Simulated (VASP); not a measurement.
Wanted: the native input for a VASP 6.6.1 run.

```
Task                   : relaxation of cell and atoms
Functional             : LDA
Potentials or basis    : VASP PAW LDA potentials, release 64 (Mn_pv)
Cutoff                 : 600 eV
k mesh                 : 14 × 14 × 4
Occupations            : fermi-dirac, width 0.1 eV
Spin                   : no spin polarisation
Dipole correction      : no
Further INCAR settings : ALGO = Normal; EDIFF = 1e-06; IBRION = 2; EDIFFG = -0.01; NSW = 80; ISIF = 3
```

The structure of Mn lies in POSCAR:

```
Mn
1.0
    2.5517868831      0.0000000000      0.0000000000
   -1.2758934415      2.2099122658      0.0000000000
    0.0000000000      0.0000000000      8.3341359602
Mn
4
Direct
    0.0000000000      0.0000000000      0.0000000000
    0.0000000000      0.0000000000      0.5000000000
    0.3333333333      0.6666666667      0.2500000000
    0.6666666667      0.3333333333      0.7500000000
```

This isn't the form of Mn at room conditions, which is a 58-atom cubic cell.

The input as run:

INCAR

```
SYSTEM = Mn
PREC = Accurate
ENCUT = 600
EDIFF = 1E-6
ISMEAR = -1
SIGMA = 0.1
LREAL = .False.
LASPH = .True.
NELM = 60
ALGO = Normal
ISIF = 3
LWAVE = .False.
LCHARG = .False.
GGA = CA
IBRION = 2
NSW = 80
EDIFFG = -0.01
```

KPOINTS

```
Automatic mesh
0
Gamma
  14 14 4
  0 0 0
```

Potentials or basis: VASP PAW LDA potentials, release 64 (Mn_pv).

The run is started by

```console
$ cat potpaw_LDA.64/Mn_pv/POTCAR > POTCAR
$ mpirun -np 1 vasp_std > vasp.out
```

Results of the run:

- Relaxed volume: 10.06 Å³/atom
- Relaxed cell: a = 2.435 Å, b = 2.435 Å, c = 7.839 Å, α = 90.00°, β = 90.00°, γ = 120.00°
- Space group after relaxing (to 0.1 Å): P6_3/mmc (No. 194)
- Pressure after relaxing: 0.1 GPa
- Band gap on the k mesh: zero (bands 26 and 27 overlap by 2.41 eV)

Caveat: the run has no spin polarisation.

It took 11 min on 1 thread of Intel Xeon 8259CL (shared host), peak memory 0.22 GiB.
